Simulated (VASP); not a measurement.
# MgO (Fm-3m) in VASP: relaxation of cell and atoms with r2SCAN

Aim: the relaxation of cell and atoms of MgO with r2SCAN.

All numbers are computed with VASP 6.6.1; they aren't measurements. Logs are shortened: lines on timing, memory, paths and dates and some standing lists are left out, and cuts for length are marked.

## 1. The cell of the first run

The structure is cubic, space group Fm-3m (No. 225). The conventional cell has a = 4.217 Å, b = 4.217 Å, c = 4.217 Å, α = 90.00°, β = 90.00°, γ = 90.00°. Within 2.8 Å of Mg (site symmetry m-3m) lie 6 O at 2.11 Å. O (site symmetry m-3m) has 6 Mg at 2.11 Å within 2.8 Å.

## 2. Relaxation of cell and atoms, r2SCAN, target pressure 0.61 GPa, at which the enthalpy is minimised

Input file POSCAR:

```
MgO
1.0
    0.0000000000      2.1085000000      2.1085000000
    2.1085000000      0.0000000000      2.1085000000
    2.1085000000      2.1085000000      0.0000000000
Mg O
1 1
Direct
    0.0000000000      0.0000000000      0.0000000000
    0.5000000000      0.5000000000      0.5000000000
```

Input file INCAR.step1:

```
SYSTEM = MgO
ALGO     = Normal         ! electronic algorithm
EDIFF    = 1E-5           ! SCF threshold, eV
EDIFFG   = -0.005         ! ionic threshold
ENCUT    = 660            ! plane-wave cutoff, eV
GGA      = PE             ! functional
GGA_COMPAT= .FALSE.      
IBRION   = 2              ! ionic algorithm
ISIF     = 3              ! what is computed and relaxed
ISMEAR   = 0              ! smearing method
LASPH    = .TRUE.         ! aspherical terms in the spheres
LCHARG   = .FALSE.        ! write CHGCAR
LREAL    = .FALSE.        ! projectors in reciprocal space
LWAVE    = .TRUE.         ! write WAVECAR
NELM     = 120            ! most SCF steps
NELMIN   = 4            
NSW      = 100            ! ionic steps
PREC     = Accurate       ! precision mode
SIGMA    = 0.02           ! smearing width, eV
```

Input file INCAR.step2:

```
SYSTEM = MgO
ALGO     = Normal         ! electronic algorithm
EDIFF    = 1E-7           ! SCF threshold, eV
EDIFFG   = -0.002         ! ionic threshold
ENCUT    = 660            ! plane-wave cutoff, eV
GGA_COMPAT= .FALSE.      
IBRION   = 2              ! ionic algorithm
ISIF     = 3              ! what is computed and relaxed
ISMEAR   = 0              ! smearing method
ISTART   = 1            
LASPH    = .TRUE.         ! aspherical terms in the spheres
LCHARG   = .FALSE.        ! write CHGCAR
LMIXTAU  = .TRUE.       
LREAL    = .FALSE.        ! projectors in reciprocal space
LWAVE    = .FALSE.        ! write WAVECAR
METAGGA  = R2SCAN         ! meta-GGA
NELM     = 120            ! most SCF steps
NELMIN   = 4            
NSW      = 100            ! ionic steps
PREC     = Accurate       ! precision mode
PSTRESS  = 6.1          
SIGMA    = 0.02           ! smearing width, eV
```

Input file KPOINTS:

```
k-points
0
G
  10 10 10
  0 0 0
```

Potentials or basis: VASP PAW PBE potentials, release 64 (Mg, O).

Launch:

```console
> cat potpaw_PBE.64/Mg/POTCAR potpaw_PBE.64/O/POTCAR > POTCAR
> cp INCAR.step1 INCAR
> mpirun -np 1 vasp_std > vasp.out
> cp INCAR.step2 INCAR
> mpirun -np 1 vasp_std > vasp.out
```

OUTCAR:

```text
SYSTEM = MgO
   EDIFF = 1E-7
   EDIFFG = -0.002
   ENCUT = 660
   IBRION = 2
   ISIF = 3
   ISMEAR = 0
   ISTART = 1
   LASPH = .TRUE.
   LREAL = .FALSE.
   METAGGA = R2SCAN
   NELM = 120
   NELMIN = 4
   NSW = 100
   PREC = Accurate
   PSTRESS = 6.1

 ion  position               nearest neighbor table
   1  0.000  0.000  0.000-   2 2.11   2 2.11   2 2.11   2 2.11   2 2.11   2 2.11
   2  0.500  0.500  0.500-   1 2.11   1 2.11   1 2.11   1 2.11   1 2.11   1 2.11

  LATTYP: Found a face centered cubic cell.
 ALAT       =     4.2170000000

  Lattice vectors:

 A1 = (   0.0000000000,   2.1085000000,   2.1085000000)
 A2 = (   2.1085000000,   0.0000000000,   2.1085000000)
 A3 = (   2.1085000000,   2.1085000000,   0.0000000000)

Analysis of symmetry for initial positions (statically):
=====================================================================
 Subroutine PRICEL returns:
 Original cell was already a primitive cell.

 Routine SETGRP: Setting up the symmetry group for a
 face centered cubic supercell.

 Subroutine GETGRP returns: Found 48 space group operations
 (whereof 48 operations were pure point group operations)
 out of a pool of 48 trial point group operations.

The static configuration has the point symmetry O_h .

Analysis of symmetry for dynamics (positions and initial velocities):
=====================================================================
 Subroutine PRICEL returns:
 Original cell was already a primitive cell.

 Routine SETGRP: Setting up the symmetry group for a
 face centered cubic supercell.

 Subroutine GETGRP returns: Found 48 space group operations
 (whereof 48 operations were pure point group operations)
 out of a pool of 48 trial point group operations.

The dynamic configuration has the point symmetry O_h .

 Subroutine INISYM returns: Found 48 space group operations
 (whereof 48 operations are pure point group operations),
 and found     1 'primitive' translations

----------------------------------------------------------------------------------------

                                     Primitive cell

  volume of cell :      18.7478

  direct lattice vectors                    reciprocal lattice vectors
     0.000000000  2.108500000  2.108500000    -0.237135404  0.237135404  0.237135404
     2.108500000  0.000000000  2.108500000     0.237135404 -0.237135404  0.237135404
     2.108500000  2.108500000  0.000000000     0.237135404  0.237135404 -0.237135404

  length of vectors
     2.981869296  2.981869296  2.981869296     0.410730569  0.410730569  0.410730569

  position of ions in fractional coordinates (direct lattice)
     0.000000000  0.000000000  0.000000000
     0.500000000  0.500000000  0.500000000

  ion indices of the primitive-cell ions
   primitive index   ion index
                 1           1
                 2           2

----------------------------------------------------------------------------------------

 KPOINTS: k-points

Automatic generation of k-mesh.
 Grid dimensions read from file:
 generate k-points for:   10   10   10

 Generating k-lattice:

  Cartesian coordinates                     Fractional coordinates (reciprocal lattice)
    -0.023713540  0.023713540  0.023713540     0.100000000  0.000000000  0.000000000
     0.023713540 -0.023713540  0.023713540     0.000000000  0.100000000  0.000000000
     0.023713540  0.023713540 -0.023713540     0.000000000  0.000000000  0.100000000

  Length of vectors
     0.041073057  0.041073057  0.041073057

  Shift w.r.t. Gamma in fractional coordinates (k-lattice)
     0.000000000  0.000000000  0.000000000

 Subroutine IBZKPT returns following result:
 ===========================================

 Found     47 irreducible k-points:

 Following reciprocal coordinates:
            Coordinates               Weight
  0.000000  0.000000  0.000000      1.000000
  0.100000  0.000000  0.000000      8.000000
  0.200000  0.000000  0.000000      8.000000
  0.300000  0.000000  0.000000      8.000000
  0.400000  0.000000  0.000000      8.000000
  0.500000  0.000000  0.000000      4.000000
[... 16 lines left out ...]
  0.300000  0.300000  0.000000      6.000000
  0.400000  0.300000  0.000000     24.000000
 [... further k-points ...]
   k-points           NKPTS =     47   k-points in BZ     NKDIM =     47   number of bands    NBANDS=      8
   number of dos      NEDOS =    301   number of ions     NIONS =      2
   total plane-waves  NPLWV =  21952
   dimension x,y,z NGX =    28 NGY =   28 NGZ =   28
   dimension x,y,z NGXF=    56 NGYF=   56 NGZF=   56
   ions per type =               1   1
   NGX,Y,Z   is equivalent  to a cutoff of  15.61, 15.61, 15.61 a.u.
   NGXF,Y,Z  is equivalent  to a cutoff of  31.22, 31.22, 31.22 a.u.
 SYSTEM =  MgO
   PREC   = accura    normal or accurate (medium, high low for compatibility)
   ISTART =      1    job   : 0-new  1-cont  2-samecut
   ICHARG =      0    charge: 1-file 2-atom 10-const
   ISPIN  =      1    spin polarized calculation?
   LNONCOLLINEAR =      F non collinear calculations
   LSORBIT =      F    spin-orbit coupling
   LASPH  =      T    aspherical Exc in radial PAW
   ENCUT  =  660.0 eV  48.51 Ry    6.96 a.u.   6.25  6.25  6.25*2*pi/ulx,y,z
   NELM   =    120;   NELMIN=  4; NELMDL=  0     # of ELM steps
   EDIFF  = 0.1E-06   stopping-criterion for ELM
   LREAL  =      F    real-space projection
   EDIFFG = -.2E-02   stopping-criterion for IOM
   NSW    =    100    number of steps for IOM
   IBRION =      2    ionic relax: 0-MD 1-quasi-New 2-CG
   NFREE  =      1    steps in history (QN), initial steepest desc. (CG)
   ISIF   =      3    stress and relaxation
   ISYM   =      2    0-nonsym 1-usesym 2-fastsym
   POTIM  = 0.5000    time-step for ionic-motion
   TEBEG  =    0.0;   TEEND  =   0.0 temperature during run
   PSTRESS=    6.1 pullay stress
   NELECT =       8.0000    total number of electrons
   NUPDOWN=      -1.0000    fix difference up-down
   EMIN   =  10.00;   EMAX   =-10.00  energy-range for DOS
   EFERMI =   0.00;   METHOD = LEGACY
   ISMEAR =     0;   SIGMA  =   0.02  broadening in eV -4-tet -1-fermi 0-gaus
   EFERMI_NEDOS =   21; number of points for ismear=-14 and -15
   IALGO  =     38    algorithm
   IMIX   =      4    mixing-type and parameters
     AMIX     =   0.40;   BMIX     =  1.00
     AMIX_MAG =   1.60;   BMIX_MAG =  1.00
  volume/ion in A,a.u.               =       9.37        63.26
  Fermi-wavevector in a.u.,A,eV,Ry     =   1.232503  2.329092 20.668107  1.519063
  Thomas-Fermi vector in A             =   2.367270
   LORBIT       =      0    0 simple, 1 ext, 2 COOP (PROOUT), +10 PAW based schemes
   METAGGA = R2SCAN    functional components
   LHFCALC =     F    Hartree Fock is set to
   AEXX    =    0.0000 exact exchange contribution
   IVDW    =     0    specifies the selected vdW correction
   LEPSILON=     F    determine dielectric tensor
   LRPA    =     F    only Hartree local field effects (RPA)
 conjugate gradient relaxation of ions
 non-spin polarized calculation
 Gauss-broadening in eV      SIGMA  =   0.02
  energy-cutoff  :      660.00
  volume of cell :       18.75
 maximum number of plane-waves:       740
 NGX is ok and might be reduce to    28

--------------------------------------- Ionic step        1  -------------------------------------------

 number of electron       7.9999999 magnetization

 Free energy of the ion-electron system (eV)
  ---------------------------------------------------
  ext. energy  EPLUGINS =         0.00000000
  ---------------------------------------------------
  free energy    TOTEN  =       -16.16564681 eV

  energy without entropy =      -16.16564681  energy(sigma->0) =      -16.16564681

------------------------ aborting loop because EDIFF is reached ----------------------------------------

  FORCE on cell =-STRESS in cart. coord.  units (eV):
  Direction    XX          YY          ZZ          XY          YZ          ZX
  --------------------------------------------------------------------------------------
  -------------------------------------------------------------------------------------
  Total       -0.3401535     -0.3401535     -0.3401535      0.0000000      0.0000000      0.0000000
  in kB      -29.0693062    -29.0693062    -29.0693062      0.0000000      0.0000000      0.0000000
  external PRESSURE =     -35.1693062 kB  Pullay stress =       6.1000000 kB
[... 61 lines left out ...]
  enthalpy is  TOTEN    =       -16.0978507004 eV   P V=        0.0692742928

--------------------------------------- Ionic step        3  -------------------------------------------

 number of electron       7.9999999 magnetization

 Free energy of the ion-electron system (eV)
  ---------------------------------------------------
  ext. energy  EPLUGINS =         0.00000000
  ---------------------------------------------------
  free energy    TOTEN  =       -16.16853424 eV

  energy without entropy =      -16.16853424  energy(sigma->0) =      -16.16853424

 E-fermi :   3.1036     XC(G=0): -11.6827

 val. band max:        2.9025268109   @ k =   0.0000   0.0000   0.0000
 cond. band min:       8.6914982518   @ k =   0.0000   0.0000   0.0000
 fundamental gap:      5.7889714409
 Fermi energy:         3.1036051028

 k-point     1 :       0.0000    0.0000    0.0000
  band No.  band energies     occupation
      1     -15.3857      2.00000
      2       2.9025      2.00000
      3       2.9025      2.00000
      4       2.9025      2.00000
      5       8.6915      0.00000
      6      19.8459      0.00000
      7      19.8459      0.00000
      8      19.8459      0.00000
[... 243 lines left out ...]
 k-point    24 :       0.4000    0.3000    0.0000
  band No.  band energies     occupation
      1     -14.1416      2.00000
      2      -0.7323      2.00000
      3       1.5589      2.00000
      4       1.7768      2.00000
      5      13.6484      0.00000
      6      14.1311      0.00000
      7      17.8750      0.00000
      8      22.6174      0.00000

 [... further k-points ...]

------------------------ aborting loop because EDIFF is reached ----------------------------------------

  FORCE on cell =-STRESS in cart. coord.  units (eV):
  Direction    XX          YY          ZZ          XY          YZ          ZX
  --------------------------------------------------------------------------------------
  -------------------------------------------------------------------------------------
  Total        0.0707815      0.0707815      0.0707815     -0.0000000      0.0000000     -0.0000000
  in kB        6.1778023      6.1778023      6.1778023     -0.0000000      0.0000000     -0.0000000
  external PRESSURE =       0.0778023 kB  Pullay stress =       6.1000000 kB
[... 17 lines left out ...]
  FREE ENERGIE OF THE ION-ELECTRON SYSTEM (eV)
  ---------------------------------------------------
  free  energy   TOTEN  =       -16.1685342404 eV

  energy  without entropy=      -16.1685342404  energy(sigma->0) =      -16.16853424

  enthalpy is  TOTEN    =       -16.0986441492 eV   P V=        0.0698900912

 reached required accuracy - stopping structural energy minimisation
```

It took 2.1 min on 1 thread of Intel Xeon 8481C, shared host; peak memory 0.18 GiB.

What came out:

```yaml
Free_energy: -16.1685 eV
Relaxed_volume: 9.18 Å³/atom
Relaxed_cell: a = 2.961 Å, b = 2.961 Å, c = 2.961 Å, α = 60.00°, β = 60.00°, γ = 60.00°
Space_group_after_relaxing_to_0.1_Å: Fm-3m (No. 225)
Energy_change_on_relaxing_the_run_minimises_the_enthalpy: -1.4 meV/atom
Ionic_steps: 3
Pressure_after_relaxing: 0.6 GPa
Band_gap_on_the_k_mesh: 5.79 eV
```

The path:
```tsv
step	energy change (eV)	largest force (eV/Å)	pressure (GPa)	volume (Å³)
1	0.0000	0.0000	-2.91	18.75
2	-0.0015	0.0000	2.19	18.20
3	-0.0029	0.0000	0.62	18.36
```

Final structure:
```
Mg O
1.0
     0.00000    2.09374    2.09374
     2.09374    0.00000    2.09374
     2.09374    2.09374    0.00000
Mg O
1 1
Direct
  0.00000 0.00000 0.00000
  0.50000 0.50000 0.50000
```

Caveat: the cell is relaxed towards a set pressure, so the run minimises the enthalpy, not the energy; the PAW data sets were made with another functional, which shifts forces and pressure a little. r2SCAN opens gaps a little over a GGA but as a rule still falls short of measured ones.
